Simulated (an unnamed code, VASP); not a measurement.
One calculation of Ga, two programs

Contents of INCAR:

```
  AGGAC = 1.0
  AGGAX = 1.0
  ALDAC = 0.0
  ALDAX = 1.0
  ALGO = Normal
  EDIFF = 1E-6
  EDIFFG = -0.02
  ENCUT = 600
  GGA = B5
  IBRION = 2
  ISIF = 3
  ISMEAR = -1
  LASPH = T
  LCHARG = F
  LREAL = F
  LWAVE = F
  NELM = 100
  NSW = 80
  PREC = Accurate
  SIGMA = 0.05
```

KPOINTS

```
k-points
0
Gamma
  10 10 8
```

POSCAR

```
Ga
1.0
    1.3830000000     -4.0265000000      0.0000000000
    1.3830000000      4.0265000000      0.0000000000
   -0.1174474948      0.0000000000      3.3299294416
Ga
2
Direct
    0.1310000000      0.8690000000      0.7500000000
    0.8690000000      0.1310000000      0.2500000000
```

The input input.yaml:

```yaml
crystal:
  lattice:
    - [1.383, -4.0265, 0.0]
    - [1.383, 4.0265, 0.0]
    - [-0.1174474948, 0.0, 3.3299294416]
  atoms:
    - { symbol: Ga, position: [0.131, 0.869, 0.75] }
    - { symbol: Ga, position: [0.869, 0.131, 0.25] }
kpoints:
  mp_grid: { grid: [10, 10, 8] }
scf:
  occupations: { method: fermi_dirac, width: 0.05 }
hamiltonian:
  xc: blyp
  pseudopotentials: { kind: all_electron, lapw: { basis_error: 0.001 } }
output:
  forces: true
  stress: true
relax:
  f_tol: 0.02
  max_steps: 60
  cell: {}
```

Alike in both runs: task relaxation of cell and atoms; functional BLYP; k mesh 10 × 10 × 8; occupations fermi-dirac, width 0.05 eV; no spin polarisation.

|  | VASP | unnamed code |
| --- | --- | --- |
| version | VASP 6.6.1 | unnamed code |
| potentials or method | VASP PAW PBE potentials, release 64 (Ga_d), cutoff 600 eV | all-electron LAPW, scalar-relativistic |

VASP gave:

| Quantity | Value |
| --- | --- |
| relaxed volume (Å³/atom) | 21.78 |
| relaxed cell length with the largest relative difference (Å) | 4.479 |

Q: Which values does the unnamed code return?

A: Relaxed volume (Å³/atom): 21.80; relaxed cell length with the largest relative difference (Å): 4.486.

VASP's potentials were made for PBE, not for BLYP. The unnamed code ran all-electron here, and VASP with PAW potentials.

Noted on VASP's run: the volume moved by over 15 %. Noted on the unnamed code's run: the volume moved by over 15 %.

Run times:

|  | VASP | unnamed code |
| --- | --- | --- |
| wall time | not given | 6.3 min |
| run on | 1 core | 1 thread |
| processor | Intel Xeon 6975P-C (Granite Rapids) | Arm Neoverse V1 |
| launch command | `mpirun -np 1 vasp_std > vasp.out` | `dft run input.yaml --threads 1 --pin off --max-ram 3072MiB --backend cpu --events-out ev --progress --plain --runs-dir out` |

Each run was timed once on a shared host, so it is rough. The unnamed code's time covers its whole relaxation, of 12 steps. The unnamed code was a development build. These times show the scale of the cost.
